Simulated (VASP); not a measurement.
# Au (Fm-3m) in VASP: notebook

Au is run at these levels: r2SCAN; tasks: single point.

Everything below comes from runs of VASP 6.6.1. Logs are shortened: lines on timing, memory, paths and dates and some standing lists are left out, and cuts for length are marked.

## 1. The cell of the first run

It takes space group Fm-3m (No. 225, cubic). Conventional cell: a = 3.987 Å, b = 3.987 Å, c = 3.987 Å, α = 90.00°, β = 90.00°, γ = 90.00°. Within 3.7 Å of Au (site symmetry m-3m) lie 12 Au at 2.82 Å.

## 2. Single point, r2SCAN

POSCAR reads:

```
Au
1.0
    0.0000000000      1.9934577312      1.9934577312
    1.9934577312      0.0000000000      1.9934577312
    1.9934577312      1.9934577312      0.0000000000
Au
1
Direct
    0.0000000000      0.0000000000      0.0000000000
```

INCAR.step1 reads:

```
SYSTEM = Au
PREC     = Accurate       ! precision mode
ENCUT    = 550            ! plane-wave cutoff, eV
ISMEAR   = 1              ! smearing method
SIGMA    = 0.1            ! smearing width, eV
LREAL    = .FALSE.        ! projectors in reciprocal space
LASPH    = .TRUE.         ! aspherical terms in the spheres
NELM     = 120            ! most SCF steps
NBANDS   = 12             ! bands
GGA      = PE             ! functional
ALGO     = Normal         ! electronic algorithm
EDIFF    = 1E-5           ! SCF threshold, eV
LWAVE    = .TRUE.         ! write WAVECAR
LCHARG   = .FALSE.        ! write CHGCAR
GGA_COMPAT= .FALSE.
```

INCAR.step2 reads:

```
SYSTEM = Au
PREC     = Accurate       ! precision mode
ENCUT    = 550            ! plane-wave cutoff, eV
EDIFF    = 1E-6           ! SCF threshold, eV
ISMEAR   = 1              ! smearing method
SIGMA    = 0.1            ! smearing width, eV
LREAL    = .FALSE.        ! projectors in reciprocal space
LASPH    = .TRUE.         ! aspherical terms in the spheres
NELM     = 120            ! most SCF steps
ALGO     = Normal         ! electronic algorithm
ISIF     = 2              ! what is computed and relaxed
LWAVE    = .FALSE.        ! write WAVECAR
LCHARG   = .FALSE.        ! write CHGCAR
METAGGA  = R2SCAN         ! meta-GGA
LMIXTAU  = .TRUE.       
NBANDS   = 12             ! bands
ISTART   = 1            
GGA_COMPAT= .FALSE.
```

KPOINTS reads:

```
Automatic mesh
0
G
  12 12 12
  0 0 0
```

Potentials or basis: VASP PAW PBE potentials, release 64 (Au).

Command:

```
cat potpaw_PBE.64/Au/POTCAR > POTCAR
cp INCAR.step1 INCAR
mpirun -np 1 vasp_std > vasp.out
cp INCAR.step2 INCAR
mpirun -np 1 vasp_std > vasp.out
```

OUTCAR:

```text
SYSTEM = Au
   PREC = Accurate
   ENCUT = 550
   EDIFF = 1E-6
   ISMEAR = 1
   LREAL = .FALSE.
   LASPH = .TRUE.
   NELM = 120
   ISIF = 2
   METAGGA = R2SCAN
   ISTART = 1

 ion  position               nearest neighbor table
   1  0.000  0.000  0.000-

  LATTYP: Found a face centered cubic cell.
 ALAT       =     3.9869154624

  Lattice vectors:

 A1 = (   0.0000000000,   1.9934577312,   1.9934577312)
 A2 = (   1.9934577312,   0.0000000000,   1.9934577312)
 A3 = (   1.9934577312,   1.9934577312,   0.0000000000)

Analysis of symmetry for initial positions (statically):
=====================================================================
 Subroutine PRICEL returns:
 Original cell was already a primitive cell.

 Routine SETGRP: Setting up the symmetry group for a
 face centered cubic supercell.

 Subroutine GETGRP returns: Found 48 space group operations
 (whereof 48 operations were pure point group operations)
 out of a pool of 48 trial point group operations.

The static configuration has the point symmetry O_h .

Analysis of symmetry for dynamics (positions and initial velocities):
=====================================================================
 Subroutine PRICEL returns:
 Original cell was already a primitive cell.

 Routine SETGRP: Setting up the symmetry group for a
 face centered cubic supercell.

 Subroutine GETGRP returns: Found 48 space group operations
 (whereof 48 operations were pure point group operations)
 out of a pool of 48 trial point group operations.

The dynamic configuration has the point symmetry O_h .

 Subroutine INISYM returns: Found 48 space group operations
 (whereof 48 operations are pure point group operations),
 and found     1 'primitive' translations

----------------------------------------------------------------------------------------

                                     Primitive cell

  volume of cell :      15.8435

  direct lattice vectors                    reciprocal lattice vectors
     0.000000000  1.993457731  1.993457731    -0.250820467  0.250820467  0.250820467
     1.993457731  0.000000000  1.993457731     0.250820467 -0.250820467  0.250820467
     1.993457731  1.993457731  0.000000000     0.250820467  0.250820467 -0.250820467

  length of vectors
     2.819174959  2.819174959  2.819174959     0.434433793  0.434433793  0.434433793

  position of ions in fractional coordinates (direct lattice)
     0.000000000  0.000000000  0.000000000

  ion indices of the primitive-cell ions
   primitive index   ion index
                 1           1

----------------------------------------------------------------------------------------

 KPOINTS: Automatic mesh

Automatic generation of k-mesh.
 Grid dimensions read from file:
 generate k-points for:   12   12   12

 Generating k-lattice:

  Cartesian coordinates                     Fractional coordinates (reciprocal lattice)
    -0.020901706  0.020901706  0.020901706     0.083333333  0.000000000  0.000000000
     0.020901706 -0.020901706  0.020901706     0.000000000  0.083333333  0.000000000
     0.020901706  0.020901706 -0.020901706     0.000000000  0.000000000  0.083333333

  Length of vectors
     0.036202816  0.036202816  0.036202816

  Shift w.r.t. Gamma in fractional coordinates (k-lattice)
     0.000000000  0.000000000  0.000000000

 Subroutine IBZKPT returns following result:
 ===========================================

 Found     72 irreducible k-points:

 Following reciprocal coordinates:
            Coordinates               Weight
  0.000000  0.000000  0.000000      1.000000
  0.083333  0.000000  0.000000      8.000000
  0.166667  0.000000  0.000000      8.000000
  0.250000  0.000000  0.000000      8.000000
  0.333333  0.000000  0.000000      8.000000
  0.416667  0.000000  0.000000      8.000000
[... 16 lines left out ...]
  0.500000  0.166667  0.000000     24.000000
 -0.416667  0.166667  0.000000     24.000000
 [... further k-points ...]
   k-points           NKPTS =     72   k-points in BZ     NKDIM =     72   number of bands    NBANDS=     12
   number of dos      NEDOS =    301   number of ions     NIONS =      1
   total plane-waves  NPLWV =  13824
   dimension x,y,z NGX =    24 NGY =   24 NGZ =   24
   dimension x,y,z NGXF=    48 NGYF=   48 NGZF=   48
   ions per type =               1
   NGX,Y,Z   is equivalent  to a cutoff of  14.15, 14.15, 14.15 a.u.
   NGXF,Y,Z  is equivalent  to a cutoff of  28.31, 28.31, 28.31 a.u.
 SYSTEM =  Au
   PREC   = accura    normal or accurate (medium, high low for compatibility)
   ISTART =      1    job   : 0-new  1-cont  2-samecut
   ICHARG =      0    charge: 1-file 2-atom 10-const
   ISPIN  =      1    spin polarized calculation?
   LNONCOLLINEAR =      F non collinear calculations
   LSORBIT =      F    spin-orbit coupling
   LASPH  =      T    aspherical Exc in radial PAW
   ENCUT  =  550.0 eV  40.42 Ry    6.36 a.u.   5.39  5.39  5.39*2*pi/ulx,y,z
   NELM   =    120;   NELMIN=  2; NELMDL=  0     # of ELM steps
   EDIFF  = 0.1E-05   stopping-criterion for ELM
   LREAL  =      F    real-space projection
   EDIFFG = 0.1E-04   stopping-criterion for IOM
   NSW    =      0    number of steps for IOM
   IBRION =     -1    ionic relax: 0-MD 1-quasi-New 2-CG
   NFREE  =      0    steps in history (QN), initial steepest desc. (CG)
   ISIF   =      2    stress and relaxation
   ISYM   =      2    0-nonsym 1-usesym 2-fastsym
   POTIM  = 0.5000    time-step for ionic-motion
   TEBEG  =    0.0;   TEEND  =   0.0 temperature during run
   PSTRESS=    0.0 pullay stress
   NELECT =      11.0000    total number of electrons
   NUPDOWN=      -1.0000    fix difference up-down
   EMIN   =  10.00;   EMAX   =-10.00  energy-range for DOS
   EFERMI =   0.00;   METHOD = LEGACY
   ISMEAR =     1;   SIGMA  =   0.10  broadening in eV -4-tet -1-fermi 0-gaus
   EFERMI_NEDOS =   21; number of points for ismear=-14 and -15
   IALGO  =     38    algorithm
   IMIX   =      4    mixing-type and parameters
     AMIX     =   0.40;   BMIX     =  1.00
     AMIX_MAG =   1.60;   BMIX_MAG =  1.00
  volume/ion in A,a.u.               =      15.84       106.92
  Fermi-wavevector in a.u.,A,eV,Ry     =   1.449624  2.739392 28.591414  2.101410
  Thomas-Fermi vector in A             =   2.567329
   LORBIT       =      0    0 simple, 1 ext, 2 COOP (PROOUT), +10 PAW based schemes
   METAGGA = R2SCAN    functional components
   LHFCALC =     F    Hartree Fock is set to
   AEXX    =    0.0000 exact exchange contribution
   IVDW    =     0    specifies the selected vdW correction
   LEPSILON=     F    determine dielectric tensor
   LRPA    =     F    only Hartree local field effects (RPA)
 non-spin polarized calculation
 Methfessel and Paxton  Order N= 1 SIGMA  =   0.10
  energy-cutoff  :      550.00
  volume of cell :       15.84
 maximum number of plane-waves:       487
 NGX is ok and might be reduce to    24

 number of electron      11.0000002 magnetization

 Free energy of the ion-electron system (eV)
  ---------------------------------------------------
  ext. energy  EPLUGINS =         0.00000000
  ---------------------------------------------------
  free energy    TOTEN  =       -50.48012436 eV

  energy without entropy =      -50.48082504  energy(sigma->0) =      -50.48035792

 E-fermi :  10.5025     XC(G=0): -14.1579

 val. band max:       10.3988234644   @ k =   0.5000   0.0833   0.0000
 cond. band min:      10.5397930547   @ k =   0.5000   0.3333   0.1667
 fundamental gap:      0.1409695903
 Fermi energy:        10.5024579988

 k-point     1 :       0.0000    0.0000    0.0000
  band No.  band energies     occupation
      1      -0.3432      2.00000
      2       5.2086      2.00000
      3       5.2086      2.00000
      4       5.2086      2.00000
      5       6.9561      2.00000
      6       6.9561      2.00000
      7      25.7804      0.00000
      8      30.3380      0.00000
      9      30.3380      0.00000
     10      30.3380      0.00000
     11      35.8879      0.00000
     12      41.2143      0.00000

 k-point     2 :       0.0833    0.0000    0.0000
  band No.  band energies     occupation
      1      -0.0757      2.00000
      2       5.1188      2.00000
      3       5.3024      2.00000
      4       5.3024      2.00000
      5       6.9143      2.00000
      6       6.9143      2.00000
      7      26.1121      0.00000
      8      28.8950      0.00000
      9      30.6826      0.00000
     10      30.6826      0.00000
     11      36.9097      0.00000
     12      39.0774      0.00000

 k-point     3 :       0.1667    0.0000    0.0000
  band No.  band energies     occupation
      1       0.6656      2.00000
      2       4.9548      2.00000
      3       5.4906      2.00000
      4       5.4906      2.00000
      5       6.8931      2.00000
      6       6.8931      2.00000
      7      25.9410      0.00000
      8      27.0686      0.00000
      9      31.5936      0.00000
     10      31.5936      0.00000
     11      34.8593      0.00000
     12      37.3057      0.00000
[... 286 lines left out ...]
 k-point    23 :       0.5000    0.1667    0.0000
  band No.  band energies     occupation
      1       2.9397      2.00000
      2       4.7314      2.00000
      3       5.8169      2.00000
      4       5.9912      2.00000
      5       8.4255      2.00000
      6      11.3431     -0.00000
      7      15.2604      0.00000
      8      25.2734      0.00000
      9      27.1604      0.00000
     10      27.7329      0.00000
     11      37.6416      0.00000
     12      38.4822      0.00000

 k-point    24 :      -0.4167    0.1667    0.0000
  band No.  band energies     occupation
      1       2.9886      2.00000
      2       4.7318      2.00000
      3       5.7401      2.00000
      4       6.2919      2.00000
      5       8.1163      2.00000
      6      11.9751     -0.00000
      7      14.6475      0.00000
      8      24.5502      0.00000
      9      27.2783      0.00000
     10      28.2562      0.00000
     11      37.1327      0.00000
     12      37.8954      0.00000

 [... further k-points ...]

------------------------ aborting loop because EDIFF is reached ----------------------------------------

  FORCE on cell =-STRESS in cart. coord.  units (eV):
  Direction    XX          YY          ZZ          XY          YZ          ZX
  --------------------------------------------------------------------------------------
  -------------------------------------------------------------------------------------
  Total        2.1330454      2.1330454      2.1330454      0.0000000      0.0000000     -0.0000000
  in kB      215.7046915    215.7046915    215.7046915      0.0000000      0.0000000     -0.0000000
  external PRESSURE =     215.7046915 kB  Pullay stress =       0.0000000 kB

 VOLUME and BASIS-vectors are now :
 -----------------------------------------------------------------------------
  energy-cutoff  :      550.00
  volume of cell :       15.84
      direct lattice vectors                 reciprocal lattice vectors
     0.000000000  1.993457731  1.993457731    -0.250820467  0.250820467  0.250820467
     1.993457731  0.000000000  1.993457731     0.250820467 -0.250820467  0.250820467
     1.993457731  1.993457731  0.000000000     0.250820467  0.250820467 -0.250820467

 POSITION                                       TOTAL-FORCE (eV/Angst)
 -----------------------------------------------------------------------------------
      0.00000      0.00000      0.00000         0.000000      0.000000      0.000000
 -----------------------------------------------------------------------------------
    total drift:                               -0.000000      0.000000     -0.000000

  FREE ENERGIE OF THE ION-ELECTRON SYSTEM (eV)
  ---------------------------------------------------
  free  energy   TOTEN  =       -50.4801243564 eV

  energy  without entropy=      -50.4808250364  energy(sigma->0) =      -50.48035792
```

Wall time 58 s (1 thread of Intel Xeon 8481C, shared host); peak memory 0.15 GiB.

Results:

```
Free energy            : -50.4801 eV
Pressure               : 21.6 GPa
Band gap on the k mesh : zero (an odd number of electrons rules out a gap without spin polarisation)
```

Caveat: the cell stands under pressure; the PAW data sets were made with another functional, which shifts forces and pressure a little; spin-orbit coupling is left out, which moves the levels of the heavy elements.

(Continued in part 2 of 2.)

The gap in the log of VASP goes by the Fermi energy; the results here count the filled bands.